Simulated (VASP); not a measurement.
# SnH2 (I4_1/amd) in VASP: density of states with PBE

Aim: the density of states of SnH2 with PBE.

All numbers are computed with VASP 6.6.1; they aren't measurements. Logs are shortened: lines on timing, memory, paths and dates and some standing lists are left out, and cuts for length are marked.

## Step 1: The cell of the first run

It takes space group I4_1/amd (No. 141, tetragonal). The conventional cell has a = 4.976 Å, b = 4.976 Å, c = 6.892 Å, α = 90.00°, β = 90.00°, γ = 90.00°. Within 3.7 Å of Sn (site symmetry -4m2) lie 18 H at 2.83 to 3.54 Å and 4 Sn at 3.03 Å. H (site symmetry 2mm) has 1 H at 0.76 Å within 1.0 Å.

## Step 2: Density of states, PBE

Input file POSCAR:

```
SnH2
1.0
   -2.4881521846      2.4881521846      3.4458240876
    2.4881521846     -2.4881521846      3.4458240876
    2.4881521846      2.4881521846     -3.4458240876
Sn H
2 4
Direct
    0.7500000000      0.2500000000      0.5000000000
    0.0000000000      0.0000000000      0.0000000000
    0.4447350800      0.4447350800      0.0000000000
    0.1947350800      0.6947350800      0.5000000000
    0.3052649200      0.8052649200      0.5000000000
    0.5552649200      0.5552649200      0.0000000000
```

Input file INCAR.step1:

```
SYSTEM = SnH2
PREC = Accurate
ENCUT = 520
EDIFF = 1E-7
ISMEAR = 0
SIGMA = 0.01
LREAL = .False.
LASPH = .True.
NELM = 100
ALGO = Normal
ISIF = 2
LWAVE = .False.
LCHARG = .True.
GGA = PE
NBANDS = 25
```

Input file KPOINTS.step1:

```
Automatic mesh
0
Gamma
  10 10 10
  0 0 0
```

Input file INCAR.step2:

```
SYSTEM = SnH2
PREC = Accurate
ENCUT = 520
EDIFF = 1E-7
ISMEAR = -5
SIGMA = 0.01
LREAL = .False.
LASPH = .True.
NELM = 100
ALGO = Normal
ISIF = 2
LWAVE = .False.
LCHARG = .False.
GGA = PE
LORBIT = 11
NEDOS = 1001
ICHARG = 11
```

Input file KPOINTS.step2:

```
Automatic mesh
0
Gamma
  15 15 15
  0 0 0
```

Potentials or basis: VASP PAW PBE potentials, release 64 (Sn_d, H).

Run with:

```sh
cat potpaw_PBE.64/Sn_d/POTCAR potpaw_PBE.64/H/POTCAR > POTCAR
cp INCAR.step1 INCAR
cp KPOINTS.step1 KPOINTS
mpirun -np 1 vasp_std > vasp.out
cp INCAR.step2 INCAR
cp KPOINTS.step2 KPOINTS
mpirun -np 1 vasp_std > vasp.out
```

OUTCAR:

```text
SYSTEM = SnH2
   PREC = Accurate
   ENCUT = 520
   EDIFF = 1E-7
   ISMEAR = -5
   LREAL = .False.
   LASPH = .True.
   NELM = 100
   ISIF = 2
   GGA = PE
   LORBIT = 11
   ICHARG = 11

 ion  position               nearest neighbor table
   1  0.750  0.250  0.500-   2 3.03   2 3.03   2 3.03   2 3.03
   2  0.000  0.000  0.000-   1 3.03   1 3.03   1 3.03   1 3.03
   3  0.445  0.445  0.000-   6 0.76
   4  0.195  0.695  0.500-   5 0.76
   5  0.305  0.805  0.500-   4 0.76
   6  0.555  0.555  0.000-   3 0.76

  LATTYP: Found a body centered tetragonal cell.
 ALAT       =     4.9763043692
 C/A-ratio  =     1.3848928168

  Lattice vectors:

 A1 = (  -2.4881521846,   2.4881521846,   3.4458240876)
 A2 = (   2.4881521846,  -2.4881521846,   3.4458240876)
 A3 = (   2.4881521846,   2.4881521846,  -3.4458240876)

Analysis of symmetry for initial positions (statically):
=====================================================================
 Subroutine PRICEL returns:
 Original cell was already a primitive cell.

 Routine SETGRP: Setting up the symmetry group for a
 body centered tetragonal supercell.

 Subroutine GETGRP returns: Found 16 space group operations
 (whereof  8 operations were pure point group operations)
 out of a pool of 16 trial point group operations.

The static configuration has the point symmetry D_2d.
 The point group associated with its full space group is D_4h.

Analysis of symmetry for dynamics (positions and initial velocities):
=====================================================================
 Subroutine PRICEL returns:
 Original cell was already a primitive cell.

 Routine SETGRP: Setting up the symmetry group for a
 body centered tetragonal supercell.

 Subroutine GETGRP returns: Found 16 space group operations
 (whereof  8 operations were pure point group operations)
 out of a pool of 16 trial point group operations.

The dynamic configuration has the point symmetry D_2d.
 The point group associated with its full space group is D_4h.

 Subroutine INISYM returns: Found 16 space group operations
 (whereof  8 operations are pure point group operations),
 and found     1 'primitive' translations

----------------------------------------------------------------------------------------

                                     Primitive cell

  volume of cell :      85.3310

[... 105 lines left out ...]
   ISYM   =      2    0-nonsym 1-usesym 2-fastsym
   POTIM  = 0.5000    time-step for ionic-motion
   TEBEG  =    0.0;   TEEND  =   0.0 temperature during run
   PSTRESS=    0.0 pullay stress
   NELECT =      32.0000    total number of electrons
   NUPDOWN=      -1.0000    fix difference up-down
   EMIN   =  10.00;   EMAX   =-10.00  energy-range for DOS
   EFERMI =   0.00;   METHOD = LEGACY
   ISMEAR =    -5;   SIGMA  =   0.01  broadening in eV -4-tet -1-fermi 0-gaus
   EFERMI_NEDOS =   21; number of points for ismear=-14 and -15
   IALGO  =     38    algorithm
   IMIX   =      4    mixing-type and parameters
     AMIX     =   0.40;   BMIX     =  1.00
     AMIX_MAG =   1.60;   BMIX_MAG =  1.00
  volume/ion in A,a.u.               =      14.22        95.97
  Fermi-wavevector in a.u.,A,eV,Ry     =   1.180563  2.230941 18.962834  1.393729
  Thomas-Fermi vector in A             =   2.316853
   LORBIT       =     11    0 simple, 1 ext, 2 COOP (PROOUT), +10 PAW based schemes
   GGA     = PE    functional components
   LHFCALC =     F    Hartree Fock is set to
   AEXX    =    0.0000 exact exchange contribution
   IVDW    =     0    specifies the selected vdW correction
   LEPSILON=     F    determine dielectric tensor
   LRPA    =     F    only Hartree local field effects (RPA)
 non-spin polarized calculation
 Fermi weights with tetrahedron method with Bloechl corrections
  energy-cutoff  :      520.00
  volume of cell :       85.33
 maximum number of plane-waves:      2321
 NGX is ok and might be reduce to    40

 number of electron      31.9999992 magnetization

 Free energy of the ion-electron system (eV)
  ---------------------------------------------------
  ext. energy  EPLUGINS =         0.00000000
  ---------------------------------------------------
  free energy    TOTEN  =       -20.46061706 eV

  energy without entropy =      -20.46061706  energy(sigma->0) =      -20.46061706

 E-fermi :   4.3472     XC(G=0):  -9.0719

 val. band max:        4.3319166544   @ k =   0.0000   0.0000   0.0000
 cond. band min:       4.3624420970   @ k =   0.0667  -0.0000   0.0000
 fundamental gap:      0.0305254426
 Fermi energy:         4.3472227315

 k-point     1 :       0.0000    0.0000    0.0000
  band No.  band energies     occupation
      1     -16.9556      2.00000
      2     -16.9526      2.00000
      3     -16.9526      2.00000
      4     -16.9229      2.00000
      5     -16.9184      2.00000
      6     -16.7617      2.00000
[... 541 lines left out ...]
     19       7.5758      0.00000
     20       8.0119      0.00000

 [... further k-points ...]
[... 5 lines left out ...]
  --------------------------------------------------------------------------------------
  -------------------------------------------------------------------------------------
  Total       -0.0805534     -0.0805534     -0.0910569      0.0000000      0.0000000      0.0000000
  in kB       -1.5124727     -1.5124727     -1.7096859      0.0000000      0.0000000      0.0000000
  external PRESSURE =      -1.5782104 kB  Pullay stress =       0.0000000 kB

 VOLUME and BASIS-vectors are now :
 -----------------------------------------------------------------------------
  energy-cutoff  :      520.00
  volume of cell :       85.33
      direct lattice vectors                 reciprocal lattice vectors
    -2.488152185  2.488152185  3.445824088     0.000000000  0.200952338  0.145103170
     2.488152185 -2.488152185  3.445824088     0.200952338  0.000000000  0.145103170
     2.488152185  2.488152185 -3.445824088     0.200952338  0.200952338  0.000000000

 POSITION                                       TOTAL-FORCE (eV/Angst)
 -----------------------------------------------------------------------------------
      0.00000      2.48815      1.72291         0.000000      0.000000      0.000000
      0.00000      0.00000      0.00000         0.000000      0.000000      0.000000
      0.00000      0.00000      3.06496        -0.000000     -0.000000      0.003379
      2.48815      0.00000      1.34205         0.000000      0.000000      0.003379
      2.48815      0.00000      2.10378         0.000000      0.000000     -0.003379
      0.00000      0.00000      3.82669        -0.000000     -0.000000     -0.003379
 -----------------------------------------------------------------------------------
    total drift:                                0.000000      0.000000     -0.000000

  FREE ENERGIE OF THE ION-ELECTRON SYSTEM (eV)
  ---------------------------------------------------
  free  energy   TOTEN  =       -20.4606170633 eV

  energy  without entropy=      -20.4606170633  energy(sigma->0) =      -20.46061706

 total charge

# of ion       s       p       d       tot
------------------------------------------
    1        1.204   1.033   9.954  12.191
    2        1.204   1.033   9.954  12.191
    3        0.600   0.031   0.000   0.631
    4        0.600   0.031   0.000   0.631
    5        0.600   0.031   0.000   0.631
    6        0.600   0.031   0.000   0.631
--------------------------------------------------
tot          4.809   2.188  19.908  26.904
```

OUTCAR.step1:

```text
SYSTEM = SnH2
   PREC = Accurate
   ENCUT = 520
   EDIFF = 1E-7
   ISMEAR = 0
   LREAL = .False.
   LASPH = .True.
   NELM = 100
[... 911 lines left out ...]
      2.48815      0.00000      1.34205         0.000000      0.000000      0.003513
      2.48815      0.00000      2.10378        -0.000000     -0.000000     -0.003513
      0.00000      0.00000      3.82669         0.000000      0.000000     -0.003513
 -----------------------------------------------------------------------------------
    total drift:                                0.000000      0.000000     -0.000000

  FREE ENERGIE OF THE ION-ELECTRON SYSTEM (eV)
  ---------------------------------------------------
  free  energy   TOTEN  =       -20.4580550346 eV

  energy  without entropy=      -20.4580547638  energy(sigma->0) =      -20.45805490
```

It took 5.6 min on 1 thread of AMD EPYC 9R45 (Zen 5), shared host; peak memory 0.51 GiB.

What came out:

- Valence electrons inside the program's atomic spheres: Sn 12.19; H 0.63

Levels at points of the mesh, in eV from the valence-band top:
```csv
k point,band 12,band 13,band 14,band 15,band 16,band 17,band 18,band 19,band 20
"(0.00, 0.00, 0.00)",-6.16,-5.66,-1.74,0.00,0.00,0.04,1.04,1.69,1.69
```

Caveat: spin-orbit coupling is left out, which moves the levels of the heavy elements.
